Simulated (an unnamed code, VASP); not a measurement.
Mg2Se in VASP and in the unnamed code

INCAR

```
PREC = Accurate
ENCUT = 600
EDIFF = 1E-6
ISMEAR = 0
SIGMA = 0.1
LREAL = F
LASPH = T
NELM = 60
ALGO = Normal
ISIF = 3
LWAVE = F
LCHARG = F
GGA = PE
IBRION = 2
NSW = 90
EDIFFG = -0.04
```

Contents of KPOINTS:

```
Automatic mesh
0
Gamma
  6 6 6
```

POSCAR

```
Mg2Se
1.0
   -2.1674903560      2.1674903560      3.5549070621
    2.1674903560     -2.1674903560      3.5549070621
    2.1674903560      2.1674903560     -3.5549070621
Mg Se
2 1
Direct
    0.5930000000      0.5930000000      0.0000000000
    0.4070000000      0.4070000000      0.0000000000
    0.0000000000      0.0000000000      0.0000000000
```

Input for the unnamed code:

```yaml
crystal:
  lattice:
    - [-2.167490356, 2.167490356, 3.5549070621]
    - [2.167490356, -2.167490356, 3.5549070621]
    - [2.167490356, 2.167490356, -3.5549070621]
  atoms:
    - { symbol: Mg, position: [0.593, 0.593, 0.0] }
    - { symbol: Mg, position: [0.407, 0.407, 0.0] }
    - { symbol: Se, position: [0.0, 0.0, 0.0] }
basis:
  ecutwfc: 420
kpoints:
  mp_grid: { grid: [6, 6, 6] }
hamiltonian:
  xc: pbe
scf:
  occupations: { method: gaussian, width: 0.1 }
  lower_state_search: "off"
output:
  forces: true
  stress: true
  eigenvalues: true
relax:
  adjacent_minimum: "off"
  f_tol: 0.04
  max_steps: 70
  cell: { stress_tol: 0.4 }
```

Alike in both runs: task relaxation of cell and atoms; functional PBE; k mesh 6 × 6 × 6; occupations gaussian, width 0.1 eV; no spin polarisation.

```csv
,VASP,unnamed code
version,VASP 6.6.1,unnamed code
potentials or method,"VASP PAW PBE potentials, release 64 (Mg, Se)","scalar-relativistic, plane waves, PAW"
plane-wave cutoff (eV),600,420
valence electrons in the cell,10,36
```

|  | VASP | unnamed code | unnamed code less VASP |
| --- | --- | --- | --- |
| gap on the k mesh at the Fermi level, each at its own relaxed structure (eV) | none | none | - |
| relaxed volume (Å³/atom) | 22.04 | 22.04 | -0.001 |
| relaxed length of the cell vector where the two differ most in proportion (Å) | 6.130 | 6.100 | -0.0306 |

A gap of «none» marks a metal or a gap that the smearing closes. VASP's potentials hold 10 valence electrons a cell and the unnamed code's 36, so a difference there can come from the potentials and not from the codes.

Time and hardware:

|  | VASP | unnamed code |
| --- | --- | --- |
| wall time | not given | 64 s |
| run on | 1 core | 1 thread |
| processor | Intel Xeon Platinum 8488C (Sapphire Rapids) | Arm Neoverse V1 |
| launch command | `mpirun -np 1 vasp_std > vasp.out` | `dft run input.yaml --threads 1 --pin off --max-ram 2560MiB --backend cpu --events-out ev --progress --plain --runs-dir out` |

Each run was timed once on a shared host, so it is rough. The unnamed code's time covers its whole relaxation, of 21 steps. The unnamed code was a development build. These times show the scale of the cost.
